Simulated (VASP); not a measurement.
# Ni (P6_3/mmc) in VASP: a series of runs

Ni is run at these levels: PBE; tasks: relaxation of cell and atoms, single point.

Everything below comes from runs of VASP 6.6.1. Logs are shortened: lines on timing, memory, paths and dates and some standing lists are left out, and cuts for length are marked.

### 1 The cell of the first run

It takes space group P6_3/mmc (No. 194, hexagonal). Conventional cell: a = 3.856 Å, b = 3.856 Å, c = 4.339 Å, α = 90.00°, β = 90.00°, γ = 120.00°. Ni (site symmetry -6m2) has 5 Ni at 2.17 to 2.23 Å within 2.9 Å. Within 2.9 Å of Ni (site symmetry -6m2) lie 3 Ni at 2.23 Å.

### 2 Relaxation of cell and atoms, PBE

Contents of INCAR:

```
PREC = Accurate
ENCUT = 600
EDIFF = 1E-7
ISMEAR = 0
SIGMA = 0.1
LREAL = False
LASPH = True
NELM = 100
ALGO = Normal
ISIF = 3
LWAVE = False
LCHARG = False
GGA = PE
IBRION = 2
NSW = 100
EDIFFG = -0.01
```

Contents of KPOINTS:

```
Automatic mesh
0
Gamma
  15 15 10
```

Contents of POSCAR:

```
Ni
1.0
    3.8561468794      0.0000000000      0.0000000000
   -1.9280734397      3.3395211583      0.0000000000
    0.0000000000      0.0000000000      4.3390625775
Ni
4
Direct
    0.0000000000      0.0000000000      0.2500000000
    0.0000000000      0.0000000000      0.7500000000
    0.3333333333      0.6666666667      0.7500000000
    0.6666666667      0.3333333333      0.2500000000
```

Potentials or basis: VASP PAW PBE potentials, release 64 (Ni).

Started as:

```sh
cat potpaw_PBE.64/Ni/POTCAR > POTCAR
mpirun -np 1 vasp_std > vasp.out
```

OUTCAR:

```text
PREC = Accurate
   ENCUT = 600
   EDIFF = 1E-7
   ISMEAR = 0
   LREAL = False
   LASPH = True
   NELM = 100
   ISIF = 3
   GGA = PE
   IBRION = 2
   NSW = 100
   EDIFFG = -0.01

 ion  position               nearest neighbor table
   1  0.000  0.000  0.250-   2 2.17   2 2.17   4 2.23   4 2.23   4 2.23
   2  0.000  0.000  0.750-   1 2.17   1 2.17   3 2.23   3 2.23   3 2.23
   3  0.333  0.667  0.750-   2 2.23   2 2.23   2 2.23
   4  0.667  0.333  0.250-   1 2.23   1 2.23   1 2.23

  LATTYP: Found a hexagonal cell.
 ALAT       =     3.8561468794
 C/A-ratio  =     1.1252327033

  Lattice vectors:

 A1 = (   3.8561468794,   0.0000000000,   0.0000000000)
 A2 = (  -1.9280734397,   3.3395211583,   0.0000000000)
 A3 = (   0.0000000000,   0.0000000000,   4.3390625775)

Analysis of symmetry for initial positions (statically):
=====================================================================
 Subroutine PRICEL returns:
 Original cell was already a primitive cell.

 Routine SETGRP: Setting up the symmetry group for a
 hexagonal supercell.

 Subroutine GETGRP returns: Found 24 space group operations
 (whereof 12 operations were pure point group operations)
 out of a pool of 24 trial point group operations.

The static configuration has the point symmetry D_3d.
 The point group associated with its full space group is D_6h.

Analysis of symmetry for dynamics (positions and initial velocities):
=====================================================================
 Subroutine PRICEL returns:
 Original cell was already a primitive cell.

 Routine SETGRP: Setting up the symmetry group for a
 hexagonal supercell.

 Subroutine GETGRP returns: Found 24 space group operations
 (whereof 12 operations were pure point group operations)
 out of a pool of 24 trial point group operations.

The dynamic configuration has the point symmetry D_3d.
 The point group associated with its full space group is D_6h.

 Subroutine INISYM returns: Found 24 space group operations
 (whereof 12 operations are pure point group operations),
 and found     1 'primitive' translations

----------------------------------------------------------------------------------------

                                     Primitive cell

  volume of cell :      55.8771

  direct lattice vectors                    reciprocal lattice vectors
     3.856146879  0.000000000  0.000000000     0.259326222  0.149722064  0.000000000
    -1.928073440  3.339521158  0.000000000     0.000000000  0.299444128  0.000000000
     0.000000000  0.000000000  4.339062578     0.000000000  0.000000000  0.230464526

  length of vectors
     3.856146879  3.856146879  4.339062578     0.299444128  0.299444128  0.230464526

  position of ions in fractional coordinates (direct lattice)
     0.000000000  0.000000000  0.250000000
     0.000000000  0.000000000  0.750000000
     0.333333333  0.666666667  0.750000000
     0.666666667  0.333333333  0.250000000

  ion indices of the primitive-cell ions
   primitive index   ion index
                 1           1
                 2           2
                 3           3
                 4           4

----------------------------------------------------------------------------------------

 KPOINTS: Automatic mesh

Automatic generation of k-mesh.
 Grid dimensions read from file:
 generate k-points for:   15   15   10

 Generating k-lattice:

  Cartesian coordinates                     Fractional coordinates (reciprocal lattice)
     0.017288415  0.009981471  0.000000000     0.066666667 -0.000000000  0.000000000
     0.000000000  0.019962942  0.000000000     0.000000000  0.066666667  0.000000000
     0.000000000  0.000000000  0.023046453     0.000000000  0.000000000  0.100000000

  Length of vectors
     0.019962942  0.019962942  0.023046453

  Shift w.r.t. Gamma in fractional coordinates (k-lattice)
     0.000000000  0.000000000  0.000000000

 Subroutine IBZKPT returns following result:
 ===========================================

 Found    162 irreducible k-points:

 Following reciprocal coordinates:
            Coordinates               Weight
  0.000000  0.000000  0.000000      1.000000
  0.066667 -0.000000  0.000000      6.000000
  0.133333  0.000000  0.000000      6.000000
  0.200000 -0.000000  0.000000      6.000000
  0.266667  0.000000  0.000000      6.000000
  0.333333 -0.000000  0.000000      6.000000
[... 16 lines left out ...]
  0.333333  0.200000  0.000000     12.000000
  0.400000  0.200000  0.000000      6.000000
 [... further k-points ...]
   k-points           NKPTS =    162   k-points in BZ     NKDIM =    162   number of bands    NBANDS=     24
   number of dos      NEDOS =    301   number of ions     NIONS =      4
   total plane-waves  NPLWV =  36864
   dimension x,y,z NGX =    32 NGY =   32 NGZ =   36
   dimension x,y,z NGXF=    64 NGYF=   64 NGZF=   72
   ions per type =               4
   NGX,Y,Z   is equivalent  to a cutoff of  13.80, 13.80, 13.79 a.u.
   NGXF,Y,Z  is equivalent  to a cutoff of  27.59, 27.59, 27.59 a.u.
 SYSTEM =  unknown system
   PREC   = accura    normal or accurate (medium, high low for compatibility)
   ISTART =      0    job   : 0-new  1-cont  2-samecut
   ICHARG =      2    charge: 1-file 2-atom 10-const
   ISPIN  =      1    spin polarized calculation?
   LNONCOLLINEAR =      F non collinear calculations
   LSORBIT =      F    spin-orbit coupling
   LASPH  =      T    aspherical Exc in radial PAW
   ENCUT  =  600.0 eV  44.10 Ry    6.64 a.u.   7.70  7.70  8.67*2*pi/ulx,y,z
   NELM   =    100;   NELMIN=  2; NELMDL= -5     # of ELM steps
   EDIFF  = 0.1E-06   stopping-criterion for ELM
   LREAL  =      F    real-space projection
   EDIFFG = -.1E-01   stopping-criterion for IOM
   NSW    =    100    number of steps for IOM
   IBRION =      2    ionic relax: 0-MD 1-quasi-New 2-CG
   NFREE  =      1    steps in history (QN), initial steepest desc. (CG)
   ISIF   =      3    stress and relaxation
   ISYM   =      2    0-nonsym 1-usesym 2-fastsym
   POTIM  = 0.5000    time-step for ionic-motion
   TEBEG  =    0.0;   TEEND  =   0.0 temperature during run
   PSTRESS=    0.0 pullay stress
   NELECT =      40.0000    total number of electrons
   NUPDOWN=      -1.0000    fix difference up-down
   EMIN   =  10.00;   EMAX   =-10.00  energy-range for DOS
[... 5 lines left out ...]
     AMIX     =   0.40;   BMIX     =  1.00
     AMIX_MAG =   1.60;   BMIX_MAG =  1.00
  volume/ion in A,a.u.               =      13.97        94.27
  Fermi-wavevector in a.u.,A,eV,Ry     =   1.464481  2.767467 29.180459  2.144703
  Thomas-Fermi vector in A             =   2.580451
   LORBIT       =      0    0 simple, 1 ext, 2 COOP (PROOUT), +10 PAW based schemes
   GGA     = PE    functional components
   LHFCALC =     F    Hartree Fock is set to
   AEXX    =    0.0000 exact exchange contribution
   IVDW    =     0    specifies the selected vdW correction
   LEPSILON=     F    determine dielectric tensor
   LRPA    =     F    only Hartree local field effects (RPA)
 conjugate gradient relaxation of ions
 non-spin polarized calculation
 Gauss-broadening in eV      SIGMA  =   0.10
  energy-cutoff  :      600.00
  volume of cell :       55.88
 maximum number of plane-waves:      1890
 NGX is ok and might be reduce to    32
   NGX = 15   NGY = 15   NGZ = 17

--------------------------------------- Ionic step        1  -------------------------------------------

 number of electron      40.0000010 magnetization

 Free energy of the ion-electron system (eV)
  ---------------------------------------------------
  ext. energy  EPLUGINS =         0.00000000
  ---------------------------------------------------
  free energy    TOTEN  =       -18.08781151 eV

  energy without entropy =      -18.03671193  energy(sigma->0) =      -18.06226172

------------------------ aborting loop because EDIFF is reached ----------------------------------------

  FORCE on cell =-STRESS in cart. coord.  units (eV):
  Direction    XX          YY          ZZ          XY          YZ          ZX
  --------------------------------------------------------------------------------------
  -------------------------------------------------------------------------------------
  Total        0.1432491      0.1432491     -0.1917407      0.0000000      0.0000000      0.0000000
  in kB        4.1074172      4.1074172     -5.4978298      0.0000000      0.0000000      0.0000000
  external PRESSURE =       0.9056682 kB  Pullay stress =       0.0000000 kB

 VOLUME and BASIS-vectors are now :
 -----------------------------------------------------------------------------
  energy-cutoff  :      600.00
  volume of cell :       55.88
      direct lattice vectors                 reciprocal lattice vectors
     3.856146879  0.000000000  0.000000000     0.259326222  0.149722064  0.000000000
    -1.928073440  3.339521158  0.000000000     0.000000000  0.299444128  0.000000000
     0.000000000  0.000000000  4.339062578     0.000000000  0.000000000  0.230464526

 POSITION                                       TOTAL-FORCE (eV/Angst)
 -----------------------------------------------------------------------------------
      0.00000      0.00000      1.08477        -0.000000     -0.000000      0.000000
      0.00000      0.00000      3.25430        -0.000000      0.000000      0.000000
     -0.00000      2.22635      3.25430         0.000000      0.000000     -0.000000
      1.92807      1.11317      1.08477         0.000000     -0.000000     -0.000000
 -----------------------------------------------------------------------------------
    total drift:                               -0.000000      0.000000      0.000000

  FREE ENERGIE OF THE ION-ELECTRON SYSTEM (eV)
  ---------------------------------------------------
  free  energy   TOTEN  =       -18.0878115139 eV

  energy  without entropy=      -18.0367119258  energy(sigma->0) =      -18.06226172

--------------------------------------- Ionic step        2  -------------------------------------------

 number of electron      40.0000010 magnetization

 Free energy of the ion-electron system (eV)
  ---------------------------------------------------
  ext. energy  EPLUGINS =         0.00000000
  ---------------------------------------------------
  free energy    TOTEN  =       -18.08819776 eV

  energy without entropy =      -18.03685305  energy(sigma->0) =      -18.06252540

 E-fermi :   6.1797     XC(G=0): -11.6456

 val. band max:        6.1779835300   @ k =   0.4000   0.1333   0.4000
 cond. band min:       6.1798412228   @ k =   0.3333   0.1333   0.1000
 fundamental gap:      0.0018576929
 Fermi energy:         6.1797280109

 k-point     1 :       0.0000    0.0000    0.0000
  band No.  band energies     occupation
      1      -1.1166      2.00000
      2       2.6352      2.00000
      3       3.1006      2.00000
      4       3.1955      2.00000
      5       3.1955      2.00000
      6       3.9805      2.00000
[... 16 lines left out ...]
     23      11.0925      0.00000
     24      12.8322      0.00000

 k-point     2 :       0.0667   -0.0000    0.0000
  band No.  band energies     occupation
      1      -1.0551      2.00000
      2       2.6374      2.00000
      3       3.1386      2.00000
      4       3.1733      2.00000
      5       3.1770      2.00000
      6       3.8565      2.00000
[... 16 lines left out ...]
     23      11.0951      0.00000
     24      12.1568      0.00000

 k-point     3 :       0.1333    0.0000    0.0000
  band No.  band energies     occupation
      1      -0.8722      2.00000
      2       2.6437      2.00000
      3       3.1138      2.00000
      4       3.1278      2.00000
      5       3.2481      2.00000
      6       3.6566      2.00000
[... 16 lines left out ...]
     23      10.8088      0.00000
     24      11.2343      0.00000
[... 514 lines left out ...]
 k-point    23 :       0.3333    0.2000    0.0000
  band No.  band energies     occupation
      1       1.3479      2.00000
      2       2.5519      2.00000
      3       2.7471      2.00000
      4       2.7944      2.00000
      5       2.8338      2.00000
      6       3.1748      2.00000
[... 16 lines left out ...]
     23       7.0240      0.00000
     24      11.0046      0.00000

 k-point    24 :       0.4000    0.2000    0.0000
  band No.  band energies     occupation
      1       1.5594      2.00000
      2       2.4947      2.00000
      3       2.7002      2.00000
      4       2.7834      2.00000
      5       2.8242      2.00000
      6       3.1980      2.00000
[... 16 lines left out ...]
     23       6.7832      0.00000
     24      11.3450      0.00000

 [... further k-points ...]
[... 5 lines left out ...]
  --------------------------------------------------------------------------------------
  -------------------------------------------------------------------------------------
  Total       -0.0393026     -0.0393026      0.0108477      0.0000000      0.0000000      0.0000000
  in kB       -1.1256538     -1.1256538      0.3106866      0.0000000      0.0000000      0.0000000
  external PRESSURE =      -0.6468737 kB  Pullay stress =       0.0000000 kB

 VOLUME and BASIS-vectors are now :
 -----------------------------------------------------------------------------
  energy-cutoff  :      600.00
  volume of cell :       55.94
      direct lattice vectors                 reciprocal lattice vectors
     3.862809064  0.000000000  0.000000000     0.258878962  0.149463838 -0.000000000
    -1.931404532  3.345290780 -0.000000000     0.000000000  0.298927676 -0.000000000
     0.000000000  0.000000000  4.329028406     0.000000000  0.000000000  0.230998715

 POSITION                                       TOTAL-FORCE (eV/Angst)
 -----------------------------------------------------------------------------------
      1.93140      3.34529      1.08226        -0.000000     -0.000000      0.000000
     -0.00000      0.00000      3.24677         0.000000      0.000000      0.000000
     -0.00000      2.23019      3.24677         0.000000     -0.000000     -0.000000
      1.93140      1.11510      1.08226        -0.000000      0.000000      0.000000
 -----------------------------------------------------------------------------------
    total drift:                                0.000000     -0.000000      0.000000

  FREE ENERGIE OF THE ION-ELECTRON SYSTEM (eV)
  ---------------------------------------------------
  free  energy   TOTEN  =       -18.0881977554 eV

  energy  without entropy=      -18.0368530534  energy(sigma->0) =      -18.06252540

 reached required accuracy - stopping structural energy minimisation
```

Run time: 3.1 min. Hardware: 1 thread of Intel Xeon 6975P-C (Granite Rapids), shared host; peak memory 0.33 GiB.

Results:

```
Free energy                            : -18.0882 eV
Relaxed volume                         : 13.99 Å³/atom
Relaxed cell                           : a = 3.863 Å, b = 3.863 Å, c = 4.329 Å, α = 90.00°, β = 90.00°, γ = 120.00°
Space group after relaxing (to 0.05 Å) : P6_3/mmc (No. 194)
Energy gained by relaxing              : 0.1 meV/atom
Ionic steps                            : 2
Pressure after relaxing                : -0.1 GPa
Band gap on the k mesh                 : zero (band 20 reaches 6.49 eV, above the bottom of band 21 at 5.71 eV)
```

The path:
```tsv
step	energy change (eV)	largest force (eV/Å)	pressure (GPa)	volume (Å³)
1	0.0000	0.0000	0.09	55.88
2	-0.0004	0.0000	-0.06	55.94
```

Final structure:
```
Ni
1.0
     3.86281    0.00000    0.00000
    -1.93140    3.34529    0.00000
     0.00000    0.00000    4.32903
Ni
4
Cartesian
  1.9314 3.3453 1.0823
  0.0000 0.0000 3.2468
  0.0000 2.2302 3.2468
  1.9314 1.1151 1.0823
```

Caveat: the run has no spin polarisation. Spin polarisation is off, so any magnetic state and its effect on volume and gap are missing.

### 3 Single point, PBE, collinear spin, ferromagnetic start

This run uses another cell than the first one, of 10.91 Å³/atom, 0.781 times its volume.

Contents of INCAR:

```
PREC = Accurate
ENCUT = 520
EDIFF = 1E-6
ISMEAR = 0
SIGMA = 0.1
LREAL = F
LASPH = T
NELM = 150
ALGO = Normal
ISIF = 2
LWAVE = F
LCHARG = T
ISPIN = 2
MAGMOM = 0.74 0.74 0.74 0.74
LORBIT = 11
LMAXMIX = 4
GGA = PE
LELF = T
LVHAR = T
NBANDS = 32
```

Contents of KPOINTS:

```
regular mesh
0
Gamma
  21 21 6
```

Contents of POSCAR:

```
Ni
1.0
    2.4861578563      0.0000000000      0.0000000000
   -1.2430789282      2.1530758613      0.0000000000
    0.0000000000      0.0000000000      8.1499947456
Ni
4
Direct
    0.0000000000      0.0000000000      0.0000000000
    0.0000000000      0.0000000000      0.5000000000
    0.3333333333      0.6666666667      0.7500000000
    0.6666666667      0.3333333333      0.2500000000
```

Potentials or basis: VASP PAW PBE potentials, release 64 (Ni).

Started as:

```sh
cat potpaw_PBE.64/Ni/POTCAR > POTCAR
mpirun -np 1 vasp_std > vasp.out
```

It took 4.3 min on 1 thread of Intel Xeon 6975P-C (Granite Rapids), shared host; peak memory 0.42 GiB.

It converged, with:

* Free energy: -21.8513 eV
* Pressure: -0.1 GPa
* Net moment: 2.52 μB per cell
* Site moments: Ni +0.63, +0.65 μB
* Valence electrons inside the program's atomic spheres: Ni 9.31

Levels at points of the mesh, in eV from the Fermi level:
Spin up:
```csv
k point,band 18,band 19,band 20,band 21,band 22,band 23,band 24,band 25,band 26,band 27
"(0.00, 0.00, 0.00)",-1.20,-1.20,-0.98,-0.98,-0.66,-0.66,-0.34,5.58,14.28,14.30
"(0.00, 0.00, 0.50)",-1.33,-1.33,-1.33,-0.80,-0.80,-0.80,-0.80,8.65,8.65,20.65
```
Spin down:
```
           k point  band 16  band 17  band 18  band 19  band 20  band 21
(0.00, 0.00, 0.00)    -0.86    -0.86    -0.54    -0.54    -0.40    -0.29
(0.00, 0.00, 0.50)    -1.56    -0.70    -0.70    -0.70    -0.70    -0.08
```

(Continued in part 2 of 2.)
